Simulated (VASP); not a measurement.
# Si (P6_3/mmc) in VASP: notebook, part 2 of 2

VASP 6.6.1. The steps go on from the part before.

**3. Single point, r2SCAN (strain +0.080 along x and y, +0.040 along z)**

Input file POSCAR:

```
Si
1.0
    4.1384610280      0.0000000000      0.0000000000
   -2.0692305140      3.5840123828      0.0000000000
    0.0000000000      0.0000000000      6.5954927222
Si
4
Direct
    0.3333333333      0.6666666667      0.0630908785
    0.6666666667      0.3333333333      0.5630908785
    0.3333333333      0.6666666667      0.4369091215
    0.6666666667      0.3333333333      0.9369091215
```

Input file INCAR.step1:

```
SYSTEM = Si
PREC = Accurate
ENCUT = 520
ISMEAR = 0
SIGMA = 0.05
LREAL = .False.
LASPH = .True.
NELM = 100
NBANDS = 16
GGA = PE
ALGO = Normal
EDIFF = 1E-4
LWAVE = .True.
LCHARG = .False.
```

Input file INCAR.step2:

```
SYSTEM = Si
PREC = Accurate
ENCUT = 520
EDIFF = 1E-7
ISMEAR = 0
SIGMA = 0.05
LREAL = .False.
LASPH = .True.
NELM = 100
ALGO = Normal
ISIF = 2
LWAVE = .False.
LCHARG = .True.
METAGGA = R2SCAN
LMIXTAU = .True.
LELF = .True.
LVHAR = .True.
NBANDS = 16
ISTART = 1
```

Input file KPOINTS:

```
regular mesh
0
Gamma
  12 12 4
  0 0 0
```

Potentials or basis: VASP PAW PBE potentials, release 64 (Si).

Started as:

```bash
$ cat potpaw_PBE.64/Si/POTCAR > POTCAR
$ cp INCAR.step1 INCAR
$ mpirun -np 1 vasp_std > vasp.out
$ cp INCAR.step2 INCAR
$ mpirun -np 1 vasp_std > vasp.out
```

OUTCAR:

```text
SYSTEM = Si
   PREC = Accurate
   ENCUT = 520
   EDIFF = 1E-7
   ISMEAR = 0
   LREAL = .False.
   LASPH = .True.
   NELM = 100
   ISIF = 2
   METAGGA = R2SCAN
   ISTART = 1

 ion  position               nearest neighbor table
   1  0.333  0.667  0.063-   3 2.47   4 2.53   4 2.53   4 2.53
   2  0.667  0.333  0.563-   4 2.47   3 2.53   3 2.53   3 2.53
   3  0.333  0.667  0.437-   1 2.47   2 2.53   2 2.53   2 2.53
   4  0.667  0.333  0.937-   2 2.47   1 2.53   1 2.53   1 2.53

  LATTYP: Found a hexagonal cell.
 ALAT       =     4.1384610280
 C/A-ratio  =     1.5937066164

  Lattice vectors:

 A1 = (   4.1384610280,   0.0000000000,   0.0000000000)
 A2 = (  -2.0692305140,   3.5840123828,   0.0000000000)
 A3 = (   0.0000000000,   0.0000000000,   6.5954927222)

Analysis of symmetry for initial positions (statically):
=====================================================================
 Subroutine PRICEL returns:
 Original cell was already a primitive cell.

 Routine SETGRP: Setting up the symmetry group for a
 hexagonal supercell.

 Subroutine GETGRP returns: Found 24 space group operations
 (whereof 12 operations were pure point group operations)
 out of a pool of 24 trial point group operations.

[... 173 lines left out ...]
 fundamental gap:      0.4305249547
 Fermi energy:         4.3243238146

 k-point     1 :       0.0000    0.0000    0.0000
  band No.  band energies     occupation
      1      -7.3604      2.00000
      2      -5.1812      2.00000
      3      -2.6569      2.00000
      4       2.5888      2.00000
      5       2.5888      2.00000
      6       3.7874      2.00000
[... 433 lines left out ...]
      3      -2.5264      2.00000
      4      -0.7440      2.00000
      5       0.4681      2.00000
      6       1.7079      2.00000
[... 8 lines left out ...]
     15      10.7626      0.00000
     16      10.8240      0.00000

 [... further k-points ...]

------------------------ aborting loop because EDIFF is reached ----------------------------------------

  FORCE on cell =-STRESS in cart. coord.  units (eV):
  Direction    XX          YY          ZZ          XY          YZ          ZX
  --------------------------------------------------------------------------------------
  -------------------------------------------------------------------------------------
  Total       -8.5250334     -8.5250334     -5.4010528      0.0000000      0.0000000      0.0000000
  in kB     -139.6210997   -139.6210997    -88.4572416      0.0000000      0.0000000      0.0000000
  external PRESSURE =    -122.5664803 kB  Pullay stress =       0.0000000 kB

 VOLUME and BASIS-vectors are now :
 -----------------------------------------------------------------------------
  energy-cutoff  :      520.00
  volume of cell :       97.83
      direct lattice vectors                 reciprocal lattice vectors
     4.138461028  0.000000000  0.000000000     0.241635718  0.139508447  0.000000000
    -2.069230514  3.584012383  0.000000000     0.000000000  0.279016893  0.000000000
     0.000000000  0.000000000  6.595492722     0.000000000  0.000000000  0.151618695

 POSITION                                       TOTAL-FORCE (eV/Angst)
 -----------------------------------------------------------------------------------
     -0.00000      2.38934      0.41612         0.000000      0.000000     -0.210137
      2.06923      1.19467      3.71386         0.000000      0.000000     -0.210137
     -0.00000      2.38934      2.88163         0.000000     -0.000000      0.210137
      2.06923      1.19467      6.17938        -0.000000      0.000000      0.210137
 -----------------------------------------------------------------------------------
    total drift:                               -0.000000      0.000000     -0.000000

  FREE ENERGIE OF THE ION-ELECTRON SYSTEM (eV)
  ---------------------------------------------------
  free  energy   TOTEN  =       -34.2087440304 eV

  energy  without entropy=      -34.2087440304  energy(sigma->0) =      -34.20874403
```

OUTCAR.step1:

```text
SYSTEM = Si
   PREC = Accurate
   ENCUT = 520
   ISMEAR = 0
   LREAL = .False.
   LASPH = .True.
   NELM = 100
[... 687 lines left out ...]
      2.06923      1.19467      3.71386         0.000000      0.000000     -0.225875
     -0.00000      2.38934      2.88163        -0.000000     -0.000000      0.225875
      2.06923      1.19467      6.17938         0.000000      0.000000      0.225875
 -----------------------------------------------------------------------------------
    total drift:                               -0.000000      0.000000     -0.000000

  FREE ENERGIE OF THE ION-ELECTRON SYSTEM (eV)
  ---------------------------------------------------
  free  energy   TOTEN  =       -20.9857097784 eV

  energy  without entropy=      -20.9857056578  energy(sigma->0) =      -20.98570772
```

Run time: 2.1 min. Hardware: 1 thread of Intel Xeon Platinum 8488C (Sapphire Rapids), shared host; peak memory 0.25 GiB.

Results:

* Free energy: -34.2087 eV
* Pressure: -12.3 GPa
* Largest force: 0.210 eV/Å
* Band gap on the k mesh: 0.43 eV

Forces on the atoms (eV/Å):
```
Si   0.000  0.000 -0.210
Si   0.000  0.000 -0.210
Si   0.000  0.000  0.210
Si   0.000  0.000  0.210
```

Stress tensor (GPa, compression positive):
```
-13.96   0.00   0.00
  0.00 -13.96   0.00
  0.00   0.00  -8.85
```

Levels at points of the mesh, in eV from the valence-band top:
```tsv
k point	band 4	band 5	band 6	band 7	band 8	band 9	band 10	band 11	band 12	band 13
(0.00, 0.00, 0.00)	-1.50	-1.50	-0.30	0.00	0.00	0.43	1.63	2.03	2.03	3.01
(0.50, 0.00, 0.00)	-5.63	-4.07	-2.78	-2.53	-1.22	0.75	2.28	3.26	3.43	4.62
(0.00, 0.00, 0.50)	-3.96	-0.92	-0.92	-0.92	-0.92	1.24	1.24	3.06	3.06	3.06
(0.50, 0.00, 0.50)	-6.81	-2.16	-2.16	-2.12	-2.12	1.05	1.05	2.29	2.29	5.62
```

Caveat: the cell differs from its parent crystal (strain +0.080 along x and y, +0.040 along z); the stress differs along the axes, from -14 to -9 GPa; the PAW data sets were made with another functional, which shifts forces and pressure a little.

**4. Single point, r2SCAN (strain +0.080 along x and y, +0.080 along z)**

POSCAR: that of step 3 with these lines changed.

```diff
@@ -4,3 +4,3 @@
    -2.0692305140      3.5840123828      0.0000000000
-    0.0000000000      0.0000000000      6.5954927222
+    0.0000000000      0.0000000000      6.8491655192
 Si
```

Input file INCAR.step1:

```
SYSTEM = Si
PREC = Accurate
ENCUT = 520
ISMEAR = 0
SIGMA = 0.05
LREAL = .FALSE.
LASPH = .TRUE.
NELM = 60
NBANDS = 16
GGA = PE
ALGO = Normal
EDIFF = 1E-4
LWAVE = .TRUE.
LCHARG = .FALSE.
```

Input file INCAR.step2:

```
SYSTEM = Si
PREC = Accurate
ENCUT = 520
EDIFF = 1E-7
ISMEAR = 0
SIGMA = 0.05
LREAL = .FALSE.
LASPH = .TRUE.
NELM = 60
ALGO = Normal
ISIF = 2
LWAVE = .FALSE.
LCHARG = .FALSE.
METAGGA = R2SCAN
LMIXTAU = .TRUE.
NBANDS = 16
ISTART = 1
```

Input file KPOINTS:

```
regular mesh
0
G
  12 12 4
  0 0 0
```

Started as:

```bash
$ cat potpaw_PBE.64/Si/POTCAR > POTCAR
$ cp INCAR.step1 INCAR
$ mpirun -np 1 vasp_std > vasp.out
$ cp INCAR.step2 INCAR
$ mpirun -np 1 vasp_std > vasp.out
```

Wall time 2.9 min (1 thread of Intel Xeon Platinum 8488C (Sapphire Rapids), shared host); peak memory 0.25 GiB.

It converged, with:

- Free energy: -33.9403 eV
- Pressure: -13.6 GPa
- Largest force: 0.081 eV/Å
- Band gap on the k mesh: 0.70 eV

Forces in eV/Å, atoms in the order of the input:
```
Si   0.000  0.000 -0.081
Si   0.000  0.000 -0.081
Si   0.000  0.000  0.081
Si   0.000  0.000  0.081
```

Stress tensor (GPa, compression positive):
```
-13.51   0.00   0.00
  0.00 -13.51   0.00
  0.00   0.00 -13.69
```

Levels at points of the mesh, in eV from the valence-band top:
```csv
k point,band 5,band 6,band 7,band 8,band 9,band 10,band 11,band 12
"(0.00, 0.00, 0.00)",-1.26,-0.26,0.00,0.00,0.70,1.17,2.24,2.24
"(0.50, 0.00, 0.00)",-3.83,-2.55,-2.32,-1.22,0.97,2.13,3.40,3.44
"(0.00, 0.00, 0.50)",-0.76,-0.76,-0.76,-0.76,1.39,1.39,3.16,3.16
"(0.50, 0.00, 0.50)",-2.11,-2.11,-2.01,-2.01,1.03,1.03,2.24,2.24
```

Caveat: the cell differs from its parent crystal (strain +0.080 along x and y, +0.080 along z); the cell stands under tension; the PAW data sets were made with another functional, which shifts forces and pressure a little.

**5. Summary**

| cell | gap on the mesh (eV) | pressure (GPa) | largest force (eV/Å) |
| --- | --- | --- | --- |
| a = 3.985, b = 3.985, c = 6.849 Å, angles 90.0, 90.0, 120.0°, 4 atoms | 0.96 | -10.8 | 0.05 |
| a = 4.138, b = 4.138, c = 6.595 Å, angles 90.0, 90.0, 120.0°, 4 atoms | 0.43 | -12.3 | 0.21 |
| a = 4.138, b = 4.138, c = 6.849 Å, angles 90.0, 90.0, 120.0°, 4 atoms | 0.70 | -13.6 | 0.08 |

Alike in all rows: task single point; level r2SCAN; potentials or basis VASP PAW PBE potentials, release 64 (Si); no spin polarisation; k mesh 12 × 12 × 4; cutoff (eV) 520; smearing gaussian 0.05 eV.

Caveats: the PAW data sets were made with another functional, which shifts forces and pressure a little; the stress differs along the axes, from -14 to -9 GPa (at least some runs); the cell stands under tension (at least some runs).

Total energies depend on the potentials used, so only differences within one code and one set of settings carry meaning.
